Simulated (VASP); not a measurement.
The system is OH2, in a box.

```
CELL_PARAMETERS angstrom
12.00000 0.00000 0.00000
0.00000 12.50000 0.00000
0.00000 0.00000 13.00000
ATOMIC_POSITIONS crystal
O 0.50000 0.50000 0.52295
H 0.50000 0.56114 0.47706
H 0.50000 0.43886 0.47706
```

Base run:

```yaml
Program: VASP 6.6.1
Functional: PBE
Potentials_or_basis: VASP PAW PBE potentials, release 64 (O_h, H_h)
Cutoff: 1000 eV
k_mesh: 1 × 1 × 1
Occupations: gaussian, width 0.01 eV
Spin: no spin polarisation
```

Its results: gap between the frontier levels 6.23 eV; largest force 0.012 eV/Å.

Problem. The run is repeated on the same cell with these changes: functional from PBE to RPBE. What comes out?

Solution. Gap between the frontier levels 6.11 eV; largest force 0.052 eV/Å.

Caveats: the PAW data sets were made with another functional, which shifts forces and pressure a little (at least some runs).

Wall time of the runs with 3 atoms in the input: RPBE single point, 9.2 min on one MPI rank of AMD EPYC 7R43 (Zen 3); PBE single point, 10 min on one MPI rank of Intel Xeon Platinum 8375C (Ice Lake). This isn't a like-for-like benchmark. The hosts were shared, so the times are rough.
